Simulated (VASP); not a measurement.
# Sr (P6/mmm) in VASP: single point with PBE

Aim: the single point of Sr with PBE.

Everything below comes from runs of VASP 6.6.1. Logs are shortened: lines on timing, memory, paths and dates and some standing lists are left out, and cuts for length are marked.

## Step 1: The cell of the first run

Symmetry: P6/mmm, No. 191, hexagonal system. The conventional cell has a = 3.779 Å, b = 3.779 Å, c = 3.772 Å, α = 90.00°, β = 90.00°, γ = 120.00°. Sr (site symmetry 6/mmm) has 8 Sr at 3.77 to 3.78 Å within 5.0 Å.

This isn't the form of Sr at room conditions, which is fcc.

## Step 2: Single point, PBE (Mg replaced by Sr, lengths x 1.230, strained)

The input, INCAR:

```
ALGO = Fast
EDIFF = 1E-7
ENCUT = 520
GGA = PE
ISIF = 2
ISMEAR = 0
LASPH = T
LCHARG = F
LREAL = F
LWAVE = F
NBANDS = 11
NELM = 80
PREC = Accurate
SIGMA = 0.1
```

The input, KPOINTS:

```
k-points
0
Gamma
  15 15 12
```

The input, POSCAR:

```
Sr
1.0
    3.7786036589      0.0000000000      0.0000000000
   -1.8893018295      3.2723667594      0.0000000000
    0.0000000000      0.0000000000      3.7718372406
Sr
1
Direct
    0.0000000000      0.0000000000      0.0000000000
```

Potentials or basis: VASP PAW PBE potentials, release 64 (Sr_sv).

Run with:

```console
$ cat potpaw_PBE.64/Sr_sv/POTCAR > POTCAR
$ mpirun -np 1 vasp_std > vasp.out
```

OUTCAR:

```text
EDIFF = 1E-7
   ENCUT = 520
   GGA = PE
   ISIF = 2
   ISMEAR = 0
   LASPH = T
   LREAL = F
   NELM = 80
   PREC = Accurate

 ion  position               nearest neighbor table
   1  0.000  0.000  0.000-

  LATTYP: Found a hexagonal cell.
 ALAT       =     3.7786036589
 C/A-ratio  =     0.9982092808

  Lattice vectors:

 A1 = (   3.7786036589,   0.0000000000,   0.0000000000)
 A2 = (  -1.8893018295,   3.2723667594,   0.0000000000)
 A3 = (   0.0000000000,   0.0000000000,   3.7718372406)

Analysis of symmetry for initial positions (statically):
=====================================================================
 Subroutine PRICEL returns:
 Original cell was already a primitive cell.

 Routine SETGRP: Setting up the symmetry group for a
 hexagonal supercell.

 Subroutine GETGRP returns: Found 24 space group operations
 (whereof 24 operations were pure point group operations)
 out of a pool of 24 trial point group operations.

The static configuration has the point symmetry D_6h.

Analysis of symmetry for dynamics (positions and initial velocities):
=====================================================================
 Subroutine PRICEL returns:
 Original cell was already a primitive cell.

 Routine SETGRP: Setting up the symmetry group for a
 hexagonal supercell.

 Subroutine GETGRP returns: Found 24 space group operations
 (whereof 24 operations were pure point group operations)
 out of a pool of 24 trial point group operations.

The dynamic configuration has the point symmetry D_6h.

 Subroutine INISYM returns: Found 24 space group operations
 (whereof 24 operations are pure point group operations),
 and found     1 'primitive' translations

----------------------------------------------------------------------------------------

                                     Primitive cell

  volume of cell :      46.6387

  direct lattice vectors                    reciprocal lattice vectors
     3.778603659  0.000000000  0.000000000     0.264648026  0.152794609  0.000000000
    -1.889301829  3.272366759  0.000000000     0.000000000  0.305589218  0.000000000
     0.000000000  0.000000000  3.771837241     0.000000000  0.000000000  0.265122787

  length of vectors
     3.778603659  3.778603659  3.771837241     0.305589218  0.305589218  0.265122787

  position of ions in fractional coordinates (direct lattice)
     0.000000000  0.000000000  0.000000000

  ion indices of the primitive-cell ions
   primitive index   ion index
                 1           1

----------------------------------------------------------------------------------------

 KPOINTS: k-points

Automatic generation of k-mesh.
 Grid dimensions read from file:
 generate k-points for:   15   15   12

 Generating k-lattice:

  Cartesian coordinates                     Fractional coordinates (reciprocal lattice)
     0.017643202  0.010186307  0.000000000     0.066666667 -0.000000000  0.000000000
     0.000000000  0.020372615  0.000000000     0.000000000  0.066666667  0.000000000
     0.000000000  0.000000000  0.022093566     0.000000000  0.000000000  0.083333333

  Length of vectors
     0.020372615  0.020372615  0.022093566

  Shift w.r.t. Gamma in fractional coordinates (k-lattice)
     0.000000000  0.000000000  0.000000000

 Subroutine IBZKPT returns following result:
 ===========================================

 Found    189 irreducible k-points:

 Following reciprocal coordinates:
            Coordinates               Weight
  0.000000  0.000000  0.000000      1.000000
  0.066667  0.000000  0.000000      6.000000
  0.133333  0.000000  0.000000      6.000000
  0.200000  0.000000  0.000000      6.000000
  0.266667  0.000000  0.000000      6.000000
  0.333333 -0.000000  0.000000      6.000000
[... 16 lines left out ...]
  0.333333  0.200000  0.000000     12.000000
  0.400000  0.200000  0.000000      6.000000
 [... further k-points ...]
   k-points           NKPTS =    189   k-points in BZ     NKDIM =    189   number of bands    NBANDS=     11
   number of dos      NEDOS =    301   number of ions     NIONS =      1
   total plane-waves  NPLWV =  21952
   dimension x,y,z NGX =    28 NGY =   28 NGZ =   28
   dimension x,y,z NGXF=    56 NGYF=   56 NGZF=   56
   ions per type =               1
   NGX,Y,Z   is equivalent  to a cutoff of  12.32, 12.32, 12.34 a.u.
   NGXF,Y,Z  is equivalent  to a cutoff of  24.64, 24.64, 24.68 a.u.
 SYSTEM =  unknown system
   PREC   = accura    normal or accurate (medium, high low for compatibility)
   ISTART =      0    job   : 0-new  1-cont  2-samecut
   ICHARG =      2    charge: 1-file 2-atom 10-const
   ISPIN  =      1    spin polarized calculation?
   LNONCOLLINEAR =      F non collinear calculations
   LSORBIT =      F    spin-orbit coupling
   LASPH  =      T    aspherical Exc in radial PAW
   ENCUT  =  520.0 eV  38.22 Ry    6.18 a.u.   7.03  7.03  7.01*2*pi/ulx,y,z
   NELM   =     80;   NELMIN=  2; NELMDL= -5     # of ELM steps
   EDIFF  = 0.1E-06   stopping-criterion for ELM
   LREAL  =      F    real-space projection
   EDIFFG = 0.1E-05   stopping-criterion for IOM
   NSW    =      0    number of steps for IOM
   IBRION =     -1    ionic relax: 0-MD 1-quasi-New 2-CG
   NFREE  =      0    steps in history (QN), initial steepest desc. (CG)
   ISIF   =      2    stress and relaxation
   ISYM   =      2    0-nonsym 1-usesym 2-fastsym
   POTIM  = 0.5000    time-step for ionic-motion
   TEBEG  =    0.0;   TEEND  =   0.0 temperature during run
   PSTRESS=    0.0 pullay stress
   NELECT =      10.0000    total number of electrons
   NUPDOWN=      -1.0000    fix difference up-down
   EMIN   =  10.00;   EMAX   =-10.00  energy-range for DOS
   EFERMI =   0.00;   METHOD = LEGACY
   ISMEAR =     0;   SIGMA  =   0.10  broadening in eV -4-tet -1-fermi 0-gaus
   EFERMI_NEDOS =   21; number of points for ismear=-14 and -15
   IALGO  =     68    algorithm
   IMIX   =      4    mixing-type and parameters
     AMIX     =   0.40;   BMIX     =  1.00
     AMIX_MAG =   1.60;   BMIX_MAG =  1.00
  volume/ion in A,a.u.               =      46.64       314.73
  Fermi-wavevector in a.u.,A,eV,Ry     =   0.979850  1.851647 13.063024  0.960105
  Thomas-Fermi vector in A             =   2.110734
   LORBIT       =      0    0 simple, 1 ext, 2 COOP (PROOUT), +10 PAW based schemes
   GGA     = PE    functional components
   LHFCALC =     F    Hartree Fock is set to
   AEXX    =    0.0000 exact exchange contribution
   IVDW    =     0    specifies the selected vdW correction
   LEPSILON=     F    determine dielectric tensor
   LRPA    =     F    only Hartree local field effects (RPA)
 non-spin polarized calculation
 RMM-DIIS sequential band-by-band and
 Gauss-broadening in eV      SIGMA  =   0.10
  energy-cutoff  :      520.00
  volume of cell :       46.64
 maximum number of plane-waves:      1274
   NGX = 15   NGY = 15   NGZ = 15

 number of electron      10.0000000 magnetization

 Free energy of the ion-electron system (eV)
  ---------------------------------------------------
  ext. energy  EPLUGINS =         0.00000000
  ---------------------------------------------------
  free energy    TOTEN  =        -1.32971771 eV

  energy without entropy =       -1.32452098  energy(sigma->0) =       -1.32711934

 E-fermi :   2.1082     XC(G=0):  -7.8553

 val. band max:        2.1073040758   @ k =   0.3333   0.2667   0.5000
 cond. band min:       2.1142996886   @ k =   0.0667   0.0667   0.4167
 fundamental gap:      0.0069956129
 Fermi energy:         2.1081804279

 k-point     1 :       0.0000    0.0000    0.0000
  band No.  band energies     occupation
      1     -34.3525      2.00000
      2     -16.1757      2.00000
      3     -16.1420      2.00000
      4     -16.1420      2.00000
      5      -1.6501      2.00000
      6       2.7874      0.00000
      7       4.6927      0.00000
      8       4.6927      0.00000
      9       7.8474      0.00000
     10       7.8474      0.00000
     11       9.5895      0.00000

 k-point     2 :       0.0667    0.0000    0.0000
  band No.  band energies     occupation
      1     -34.3504      2.00000
      2     -16.1731      2.00000
      3     -16.1645      2.00000
      4     -16.1470      2.00000
      5      -1.5613      2.00000
      6       2.8348      0.00000
      7       4.5260      0.00000
      8       4.7810      0.00000
      9       7.5414      0.00000
     10       7.8208      0.00000
     11       9.9691      0.00000

 k-point     3 :       0.1333    0.0000    0.0000
  band No.  band energies     occupation
      1     -34.3447      2.00000
      2     -16.2275      2.00000
      3     -16.1659      2.00000
      4     -16.1610      2.00000
      5      -1.3033      2.00000
      6       2.9664      0.00000
      7       4.1253      0.00000
      8       5.0426      0.00000
      9       6.9788      0.00000
     10       7.7471      0.00000
     11      10.7402      0.00000

 k-point     4 :       0.2000    0.0000    0.0000
  band No.  band energies     occupation
      1     -34.3363      2.00000
      2     -16.3185      2.00000
      3     -16.1816      2.00000
      4     -16.1552      2.00000
      5      -0.9000      2.00000
      6       3.1312      0.00000
      7       3.6797      0.00000
      8       5.4679      0.00000
      9       6.4277      0.00000
     10       7.6425      0.00000
     11      10.7669      0.00000

 k-point     5 :       0.2667    0.0000    0.0000
  band No.  band energies     occupation
      1     -34.3266      2.00000
      2     -16.4207      2.00000
      3     -16.2050      2.00000
      4     -16.1429      2.00000
      5      -0.3910      2.00000
      6       3.0685      0.00000
      7       3.5055      0.00000
      8       5.9577      0.00000
      9       6.0397      0.00000
     10       7.5276      0.00000
     11       9.9348      0.00000
[... 211 lines left out ...]
 k-point    21 :       0.2000    0.2000    0.0000
  band No.  band energies     occupation
      1     -34.3151      2.00000
      2     -16.4944      2.00000
      3     -16.2802      2.00000
      4     -16.1282      2.00000
      5       0.3744      2.00000
      6       2.7803      0.00000
      7       3.5481      0.00000
      8       5.6933      0.00000
      9       6.6791      0.00000
     10       7.0367      0.00000
     11       9.4217      0.00000

 k-point    22 :       0.2667    0.2000    0.0000
  band No.  band energies     occupation
      1     -34.3082      2.00000
      2     -16.5387      2.00000
      3     -16.3228      2.00000
      4     -16.1195      2.00000
      5       0.9566      2.00000
      6       2.5727      0.00000
      7       3.5453      0.00000
      8       5.5586      0.00000
      9       6.7875      0.00000
     10       7.0880      0.00000
     11       9.1254      0.00000

 k-point    23 :       0.3333    0.2000    0.0000
  band No.  band energies     occupation
      1     -34.3035      2.00000
      2     -16.5664      2.00000
      3     -16.3539      2.00000
      4     -16.1135      2.00000
      5       1.4707      2.00000
      6       2.4807      0.00000
      7       3.3760      0.00000
      8       5.4869      0.00000
      9       6.6107      0.00000
     10       7.5248      0.00000
     11       8.7238      0.00000

 k-point    24 :       0.4000    0.2000    0.0000
  band No.  band energies     occupation
      1     -34.3019      2.00000
      2     -16.5757      2.00000
      3     -16.3653      2.00000
      4     -16.1114      2.00000
      5       1.6890      2.00000
      6       2.4999      0.00000
      7       3.2222      0.00000
      8       5.4655      0.00000
      9       6.5465      0.00000
     10       7.9752      0.00000
     11       8.2299      0.00000

 [... further k-points ...]

------------------------ aborting loop because EDIFF is reached ----------------------------------------

  FORCE on cell =-STRESS in cart. coord.  units (eV):
  Direction    XX          YY          ZZ          XY          YZ          ZX
  --------------------------------------------------------------------------------------
  -------------------------------------------------------------------------------------
  Total        1.1930976      1.1930976     -0.2576232     -0.0000000      0.0000000      0.0000000
  in kB       40.9864480     40.9864480     -8.8501245     -0.0000000      0.0000000      0.0000000
  external PRESSURE =      24.3742572 kB  Pullay stress =       0.0000000 kB

 VOLUME and BASIS-vectors are now :
 -----------------------------------------------------------------------------
  energy-cutoff  :      520.00
  volume of cell :       46.64
      direct lattice vectors                 reciprocal lattice vectors
     3.778603659  0.000000000  0.000000000     0.264648026  0.152794609  0.000000000
    -1.889301829  3.272366759  0.000000000     0.000000000  0.305589218  0.000000000
     0.000000000  0.000000000  3.771837241     0.000000000  0.000000000  0.265122787

 POSITION                                       TOTAL-FORCE (eV/Angst)
 -----------------------------------------------------------------------------------
      0.00000      0.00000      0.00000         0.000000      0.000000      0.000000
 -----------------------------------------------------------------------------------
    total drift:                               -0.000000     -0.000000     -0.000000

  FREE ENERGIE OF THE ION-ELECTRON SYSTEM (eV)
  ---------------------------------------------------
  free  energy   TOTEN  =        -1.3297177105 eV

  energy  without entropy=       -1.3245209750  energy(sigma->0) =       -1.32711934
```

Wall time 87 s (1 thread of Intel Xeon Platinum 8259CL at 2.50GHz (Skylake/Cascade Lake), shared host); peak memory 0.23 GiB.

Results:

- Free energy: -1.3297 eV
- Pressure: 2.4 GPa
- Band gap on the k mesh: zero (bands 5 and 6 overlap by 0.82 eV)

Stress tensor (GPa, compression positive):
```
 4.10  0.00  0.00
 0.00  4.10  0.00
 0.00  0.00 -0.89
```

Caveat: the cell differs from its parent crystal (Mg replaced by Sr, lengths x 1.230, strained).
